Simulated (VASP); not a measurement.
# Sb (P4/mmm) in VASP: further runs, part 3 of 3

VASP 6.6.1.

## Step 6: Electric field gradients, PBEsol (zz strain of +3 %)

The input, INCAR:

```
PREC = Accurate ; ENCUT = 400
EDIFF = 1E-8 ; ISMEAR = -1
SIGMA = 0.05 ; LREAL = False
LASPH = True ; NELM = 120
ALGO = Normal ; ISIF = 2
LWAVE = False ; LCHARG = False
GGA = PS ; LEFG = True
NBANDS = 8 ; GGA_COMPAT = False
```

The input, KPOINTS:

```
Automatic mesh
0
Gamma
  13 13 13
```

The input, POSCAR:

```
Sb
1.0
    3.1600000000      0.0000000000      0.0000000000
    0.0000000000      3.1600000000      0.0000000000
    0.0000000000      0.0000000000      3.2548000000
Sb
1
Direct
    0.0000000000      0.0000000000      0.0000000000
```

Potentials or basis: VASP PAW PBE potentials, release 64 (Sb).

Started as:

```sh
> cat potpaw_PBE.64/Sb/POTCAR > POTCAR
> mpirun -np 1 vasp_std > vasp.out
```

OUTCAR:

```text
PREC = Accurate
   ENCUT = 400
   EDIFF = 1E-8
   ISMEAR = -1
   LREAL = False
   LASPH = True
   NELM = 120
   ISIF = 2
   GGA = PS

 ion  position               nearest neighbor table
   1  0.000  0.000  0.000-

  LATTYP: Found a simple tetragonal cell.
 ALAT       =     3.1600000000
 C/A-ratio  =     1.0300000000

  Lattice vectors:

 A1 = (   3.1600000000,   0.0000000000,   0.0000000000)
 A2 = (   0.0000000000,   3.1600000000,   0.0000000000)
 A3 = (   0.0000000000,   0.0000000000,   3.2548000000)

Analysis of symmetry for initial positions (statically):
=====================================================================
 Subroutine PRICEL returns:
 Original cell was already a primitive cell.

 Routine SETGRP: Setting up the symmetry group for a
 simple tetragonal supercell.

 Subroutine GETGRP returns: Found 16 space group operations
 (whereof 16 operations were pure point group operations)
 out of a pool of 16 trial point group operations.

The static configuration has the point symmetry D_4h.

Analysis of symmetry for dynamics (positions and initial velocities):
=====================================================================
 Subroutine PRICEL returns:
 Original cell was already a primitive cell.

 Routine SETGRP: Setting up the symmetry group for a
 simple tetragonal supercell.

 Subroutine GETGRP returns: Found 16 space group operations
 (whereof 16 operations were pure point group operations)
 out of a pool of 16 trial point group operations.

The dynamic configuration has the point symmetry D_4h.

 Subroutine INISYM returns: Found 16 space group operations
 (whereof 16 operations are pure point group operations),
 and found     1 'primitive' translations

----------------------------------------------------------------------------------------

                                     Primitive cell

  volume of cell :      32.5011

  direct lattice vectors                    reciprocal lattice vectors
     3.160000000  0.000000000  0.000000000     0.316455696  0.000000000  0.000000000
     0.000000000  3.160000000  0.000000000     0.000000000  0.316455696  0.000000000
     0.000000000  0.000000000  3.254800000     0.000000000  0.000000000  0.307238540

  length of vectors
     3.160000000  3.160000000  3.254800000     0.316455696  0.316455696  0.307238540

  position of ions in fractional coordinates (direct lattice)
     0.000000000  0.000000000  0.000000000

  ion indices of the primitive-cell ions
   primitive index   ion index
                 1           1

----------------------------------------------------------------------------------------

 KPOINTS: Automatic mesh

Automatic generation of k-mesh.
 Grid dimensions read from file:
 generate k-points for:   13   13   13

 Generating k-lattice:
[... 66 lines left out ...]
   IBRION =     -1    ionic relax: 0-MD 1-quasi-New 2-CG
   NFREE  =      0    steps in history (QN), initial steepest desc. (CG)
   ISIF   =      2    stress and relaxation
   ISYM   =      2    0-nonsym 1-usesym 2-fastsym
   POTIM  = 0.5000    time-step for ionic-motion
   TEBEG  =    0.0;   TEEND  =   0.0 temperature during run
   PSTRESS=    0.0 pullay stress
   NELECT =       5.0000    total number of electrons
   NUPDOWN=      -1.0000    fix difference up-down
   EMIN   =  10.00;   EMAX   =-10.00  energy-range for DOS
   EFERMI =   0.00;   METHOD = LEGACY
   ISMEAR =    -1;   SIGMA  =   0.05  broadening in eV -4-tet -1-fermi 0-gaus
   EFERMI_NEDOS =   21; number of points for ismear=-14 and -15
   IALGO  =     38    algorithm
   IMIX   =      4    mixing-type and parameters
     AMIX     =   0.40;   BMIX     =  1.00
     AMIX_MAG =   1.60;   BMIX_MAG =  1.00
  volume/ion in A,a.u.               =      32.50       219.33
  Fermi-wavevector in a.u.,A,eV,Ry     =   0.877200  1.657668 10.469411  0.769480
  Thomas-Fermi vector in A             =   1.997116
   LORBIT       =      0    0 simple, 1 ext, 2 COOP (PROOUT), +10 PAW based schemes
   GGA     = PS    functional components
   LHFCALC =     F    Hartree Fock is set to
   AEXX    =    0.0000 exact exchange contribution
   IVDW    =     0    specifies the selected vdW correction
   LEPSILON=     F    determine dielectric tensor
   LRPA    =     F    only Hartree local field effects (RPA)
 non-spin polarized calculation
  energy-cutoff  :      400.00
  volume of cell :       32.50
 maximum number of plane-waves:       603
 NGX is ok and might be reduce to    24

 number of electron       5.0000000 magnetization

 Free energy of the ion-electron system (eV)
  ---------------------------------------------------
  ext. energy  EPLUGINS =         0.00000000
  ---------------------------------------------------
  free energy    TOTEN  =        -4.46249815 eV

  energy without entropy =       -4.45892574  energy(sigma->0) =       -4.46071194

 E-fermi :   5.9886     XC(G=0):  -9.3965

 val. band max:        5.9811234627   @ k =   0.3846   0.3077   0.3077
 cond. band min:       5.9910237382   @ k =   0.0000   0.0000   0.1538
 fundamental gap:      0.0099002755
 Fermi energy:         5.9885818583

 k-point     1 :       0.0000    0.0000    0.0000
  band No.  band energies     occupation
      1      -5.8286      2.00000
      2       8.4981      0.00000
      3       9.2467      0.00000
      4       9.2467      0.00000
      5      12.5095      0.00000
      6      12.9956      0.00000
      7      13.7188      0.00000
      8      23.0577      0.00000
[... 243 lines left out ...]
 k-point    24 :       0.3846    0.3077    0.0000
  band No.  band energies     occupation
      1      -2.8292      2.00000
      2       2.9167      2.00000
      3       4.7395      2.00000
      4      10.9937      0.00000
      5      11.1052      0.00000
      6      15.6176      0.00000
      7      18.2635      0.00000
      8      18.7476      0.00000

 [... further k-points ...]

------------------------ aborting loop because EDIFF is reached ----------------------------------------

  FORCE on cell =-STRESS in cart. coord.  units (eV):
  Direction    XX          YY          ZZ          XY          YZ          ZX
  --------------------------------------------------------------------------------------
  -------------------------------------------------------------------------------------
  Total       -0.9630504     -0.9630504     -1.6470210      0.0000000      0.0000000      0.0000000
  in kB      -47.4745771    -47.4745771    -81.1916264      0.0000000      0.0000000      0.0000000
  external PRESSURE =     -58.7135935 kB  Pullay stress =       0.0000000 kB

 VOLUME and BASIS-vectors are now :
 -----------------------------------------------------------------------------
  energy-cutoff  :      400.00
  volume of cell :       32.50
      direct lattice vectors                 reciprocal lattice vectors
     3.160000000  0.000000000  0.000000000     0.316455696  0.000000000  0.000000000
     0.000000000  3.160000000  0.000000000     0.000000000  0.316455696  0.000000000
     0.000000000  0.000000000  3.254800000     0.000000000  0.000000000  0.307238540

 POSITION                                       TOTAL-FORCE (eV/Angst)
 -----------------------------------------------------------------------------------
      0.00000      0.00000      0.00000         0.000000      0.000000      0.000000
 -----------------------------------------------------------------------------------
    total drift:                               -0.000000      0.000000      0.000000

  FREE ENERGIE OF THE ION-ELECTRON SYSTEM (eV)
  ---------------------------------------------------
  free  energy   TOTEN  =        -4.4624981498 eV

  energy  without entropy=       -4.4589257364  energy(sigma->0) =       -4.46071194

 Electric field gradients (V/A^2)
---------------------------------------------------------------------
 ion       V_xx      V_yy      V_zz      V_xy      V_xz      V_yz
---------------------------------------------------------------------
   1      -6.039    -6.039    12.078     0.000    -0.000    -0.000
---------------------------------------------------------------------

 Electric field gradients after diagonalization (V/A^2)
 (convention: |V_zz| > |V_xx| > |V_yy|)
----------------------------------------------------------------------
 ion       V_xx      V_yy      V_zz     asymmetry (V_yy - V_xx)/ V_zz
----------------------------------------------------------------------
   1      -6.039    -6.039    12.078       0.000
----------------------------------------------------------------------

           NMR quadrupolar parameters

 Cq : quadrupolar parameter    Cq=e*Q*V_zz/h
 eta: asymmetry parameters     (V_yy - V_xx)/ V_zz
 Q  : nuclear electric quadrupole moment in mb (millibarn)
----------------------------------------------------------------------
 ion       Cq(MHz)       eta       Q (mb)
----------------------------------------------------------------------
   1       0.029       0.000       1.000
----------------------------------------------------------------------
```

Run time: 14 s. Hardware: 1 thread of Intel Xeon 8481C, shared host; peak memory 0.16 GiB.

Results:

- Free energy: -4.4625 eV
- Pressure: -5.9 GPa
- Band gap on the k mesh: zero (an odd number of electrons rules out a gap without spin polarisation)
- Largest electric field gradient by atom: Sb +12.1 V/Å²

Levels at points of the mesh, in eV from the Fermi level:
```csv
k point,band 1,band 2,band 3,band 4,band 5
"(0.00, 0.00, 0.00)",-11.82,2.51,3.26,3.26,6.52
```

Electric field gradients, principal values (V/Å²):
| atom | least | middle | greatest (by size) |
| --- | --- | --- | --- |
| 1 Sb | -6.039 | -6.039 | 12.078 |

Caveat: the cell differs from its parent crystal (zz strain of +3 %); the cell stands under tension; without QUAD_EFG the Cq values of the log hold for a quadrupole moment of 1 mb, not for the nuclei; the PAW data sets were made with another functional, which shifts forces and pressure a little; spin-orbit coupling is left out, which moves the levels of the heavy elements; an odd number of electrons without spin polarisation forces a metal; a magnetic or distorted state may lie lower.

## Step 7: The runs side by side

| cell | gap on the mesh (eV) | pressure (GPa) |
| --- | --- | --- |
| a = 3.065, b = 3.065, c = 3.160 Å, 1 atom | none | -1.9 |
| a = 3.128, b = 3.128, c = 3.160 Å, 1 atom | none | -4.0 |
| a = 3.160, b = 3.160, c = 3.192 Å, 1 atom | none | -5.3 |
| a = 3.160, b = 3.160, c = 3.255 Å, 1 atom | none | -5.9 |

Alike in all rows: task electric field gradients; level PBEsol; potentials or basis VASP PAW PBE potentials, release 64 (Sb); no spin polarisation; k mesh 13 × 13 × 13; cutoff (eV) 400; smearing fermi-dirac 0.05 eV.

Caveats: the PAW data sets were made with another functional, which shifts forces and pressure a little; spin-orbit coupling is left out, which moves the levels of the heavy elements; an odd number of electrons without spin polarisation forces a metal; a magnetic or distorted state may lie lower; the cell stands under tension (at least some runs).

Total energies depend on the potentials used, so only differences within one code and one set of settings carry meaning.

The gap in the log of VASP goes by the Fermi energy; the results here count the filled bands.